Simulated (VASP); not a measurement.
A run of VASP 6.6.1 is set up as follows.

File INCAR:

```
PREC     = Accurate       # precision mode
ENCUT    = 520            # plane-wave cutoff, eV
EDIFF    = 1E-6           # SCF threshold, eV
ISMEAR   = -1             # smearing method
SIGMA    = 0.05           # smearing width, eV
LREAL    = False          # projectors in reciprocal space
LASPH    = True           # aspherical terms in the spheres
NELM     = 80             # most SCF steps
ALGO     = Fast           # electronic algorithm
ISIF     = 2              # what is computed and relaxed
LWAVE    = False          # write WAVECAR
LCHARG   = False          # write CHGCAR
GGA      = PE             # functional
NBANDS   = 50             # bands
```

Contents of KPOINTS:

```
Automatic mesh
0
Gamma
  5 5 5
```

The input POSCAR:

```
Hf3Pt
1.0
    5.9885540451      0.0000000000      0.0000000000
   -2.9942770225      5.1862399350      0.0000000000
    0.0000000000      0.0000000000      5.1395300000
Pt Hf
2 6
Direct
    0.3267030000      0.6672240000      0.7524740000
    0.6702620000      0.3350450000      0.2373820000
    0.1775480000      0.3497670000      0.2526070000
    0.1722490000      0.8227550000      0.2514620000
    0.6601070000      0.8205500000      0.2509200000
    0.8370530000      0.6646650000      0.7556550000
    0.8310180000      0.1675070000      0.7491890000
    0.3474830000      0.1766560000      0.7527510000
```

Potentials or basis: VASP PAW PBE potentials, release 64 (Pt, Hf_pv).

The run is started by

```sh
$ cat potpaw_PBE.64/Pt/POTCAR potpaw_PBE.64/Hf_pv/POTCAR > POTCAR
$ mpirun -np 1 vasp_std > vasp.out
```

Task: Predict the largest force.

Result: 0.720 eV/Å.

Task: Estimate the pressure.

Result: -0.2 GPa.

Task: Estimate the band gap on the k mesh.

Result: Zero (bands 40 and 41 overlap by 0.36 eV).

Forces on the atoms (eV/Å):
```
Pt   0.209 -0.028 -0.149
Pt  -0.043 -0.121  0.411
Hf  -0.093 -0.709 -0.080
Hf  -0.066  0.462  0.082
Hf   0.081  0.420  0.035
Hf   0.060 -0.358 -0.244
Hf  -0.338  0.199  0.023
Hf   0.190  0.134 -0.078
```

Caveat: the cell differs from its parent crystal (atoms moved at random); spin-orbit coupling is left out, which moves the levels of the heavy elements.

Cost: a run of the PBE single point behind this (8 atoms in its input) took 13 min (wall time) on one MPI rank of Intel Xeon Platinum 8259CL (Skylake/Cascade Lake). The host was shared, so the time is rough.
